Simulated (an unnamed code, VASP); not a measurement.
Two plane-wave programs on BiH3

INCAR

```
PREC = Accurate ; ENCUT = 500
EDIFF = 1E-7 ; ISMEAR = 0
SIGMA = 0.1 ; LREAL = False
LASPH = True ; NELM = 120
ALGO = Normal ; ISIF = 3
LWAVE = False ; LCHARG = False
GGA = PE ; IBRION = 2
NSW = 100 ; EDIFFG = -0.01
GGA_COMPAT = False ; NELMIN = 4
```

Contents of KPOINTS:

```
regular mesh
0
Gamma
  12 12 10
```

POSCAR

```
BiH3
1.0
    5.0630835145      0.0000000000      0.0000000000
   -2.5315417572      4.3847589450      0.0000000000
    0.0000000000      0.0000000000      3.9090765126
Bi H
2 6
Direct
    0.3333333333      0.6666666667      0.2500000000
    0.6666666667      0.3333333333      0.7500000000
    0.8153113372      0.6306226745      0.2500000000
    0.1846886628      0.8153113372      0.7500000000
    0.3693773255      0.1846886628      0.2500000000
    0.1846886628      0.3693773255      0.7500000000
    0.8153113372      0.1846886628      0.2500000000
    0.6306226745      0.8153113372      0.7500000000
```

Input for the unnamed code:

```yaml
crystal:
  lattice:
    - [5.0630835145, 0.0, 0.0]
    - [-2.5315417572, 4.384758945, 0.0]
    - [0.0, 0.0, 3.9090765126]
  atoms:
    - { symbol: Bi, position: [0.3333333333, 0.6666666667, 0.25] }
    - { symbol: Bi, position: [0.6666666667, 0.3333333333, 0.75] }
    - { symbol: H, position: [0.8153113372, 0.6306226745, 0.25] }
    - { symbol: H, position: [0.1846886628, 0.8153113372, 0.75] }
    - { symbol: H, position: [0.3693773255, 0.1846886628, 0.25] }
    - { symbol: H, position: [0.1846886628, 0.3693773255, 0.75] }
    - { symbol: H, position: [0.8153113372, 0.1846886628, 0.25] }
    - { symbol: H, position: [0.6306226745, 0.8153113372, 0.75] }
basis:
  ecutwfc: 420
kpoints:
  mp_grid: { grid: [12, 12, 10] }
hamiltonian:
  xc: pbe
scf:
  occupations: { method: gaussian, width: 0.1 }
output:
  forces: true
  stress: true
  eigenvalues: true
relax:
  adjacent_minimum: "off"
  f_tol: 0.01
  max_steps: 80
  cell: { stress_tol: 0.05 }
```

Alike in both runs: task relaxation of cell and atoms; functional PBE; k mesh 12 × 12 × 10; occupations gaussian, width 0.1 eV; no spin polarisation.

|  | VASP | unnamed code |
| --- | --- | --- |
| version | VASP 6.6.1 | unnamed code |
| potentials or method | VASP PAW PBE potentials, release 64 (Bi_d, H), cutoff 500 eV | scalar-relativistic, plane waves, PAW |
| valence electrons in the cell | 36 | 36 |

|  | VASP | unnamed code | unnamed code less VASP |
| --- | --- | --- | --- |
| gap on the k mesh at the Fermi level, each at its own relaxed structure (eV) | none | none | - |
| relaxed volume (Å³/atom) | 13.99 | 16.84 | +2.857 |
| relaxed length of the cell vector where the two differ most in proportion (Å) | 6.135 | 6.753 | +0.6176 |

A gap of «none» marks a metal or a gap that the smearing closes. One of these differences is far larger than is usual between the two programs; its cause wasn't traced.

Neither program's run includes spin-orbit coupling. Noted on VASP's run: the volume moved by over 15 %.

Run times:

|  | unnamed code | VASP |
| --- | --- | --- |
| wall time | 279 s | not given |
| run on | 1 thread | 1 core |
| processor | Intel Xeon Platinum 8488C (Sapphire Rapids) | Intel Xeon 6975P-C (Granite Rapids) |
| launch command | `dft run input.yaml --threads 1 --pin off --max-ram 2560MiB --backend cpu --events-out ev --progress --plain --runs-dir out` | `mpirun -np 1 vasp_std > vasp.out` |

Each run was timed once on a shared host, so it is rough. The unnamed code's time covers its whole relaxation, of 21 steps. The unnamed code was a development build.
